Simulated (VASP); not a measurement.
Crystal: Hf3Cu.

```
CELL_PARAMETERS angstrom
4.44056 0.00000 0.00000
0.00000 4.44056 0.00000
0.00000 0.00000 4.44056
ATOMIC_POSITIONS crystal
Hf 0.50000 0.00000 0.00000
Hf 0.00000 0.50000 0.00000
Hf 0.00000 0.00000 0.50000
Cu 0.00000 0.00000 0.00000
```

The cell was generated, and may not be a known phase.

- Program: VASP 6.6.1
- Task: relaxation of cell and atoms
- Functional: PBE
- Potentials or basis: VASP PAW PBE potentials, release 64 (Hf_pv, Cu)
- Cutoff: 600 eV
- k mesh: 5 × 5 × 5
- Occupations: gaussian, width 0.2 eV
- Spin: no spin polarisation

At the start: pressure 39.6 GPa; volume 21.89 Å³/atom.

**Question.** Where does the relaxation end?

**Answer.** Over 5 steps the energy falls by 740.9 meV/atom and the volume is 29.53 Å³/atom (+34.9 %); space group Pm-3m (No. 221, to 0.1 Å) before and after.

Step by step:
```
step  energy change (eV)  largest force (eV/Å)  pressure (GPa)  volume (Å³)
   1              0.0000                0.0000           39.56        87.56
   2              0.1100                0.0000          -11.94       175.48
   3             -2.9514                0.0000           -1.33       120.91
   4             -2.9619                0.0000           -0.56       119.28
   5             -2.9635                0.0000            0.13       118.14
```

Final structure:
```
Hf Cu
1.0
     4.90675    0.00000    0.00000
     0.00000    4.90675    0.00000
     0.00000    0.00000    4.90675
Hf Cu
3 1
Direct
  0.50000 0.00000 0.00000
  0.00000 0.50000 0.00000
  0.00000 0.00000 0.50000
  0.00000 0.00000 0.00000
```

Caveat: the volume moved by over 15 % at a fixed basis, so the end points are rough; the highest band is partly filled, so the run has too few bands.

Run time: the PBE cell relaxation behind this (4 atoms in its input) took 2.1 min of wall time on one MPI rank of Intel Xeon 8481C. Launch command: `mpirun -np 1 vasp_std > vasp.out`. The host was shared with other jobs, which can slow a run.
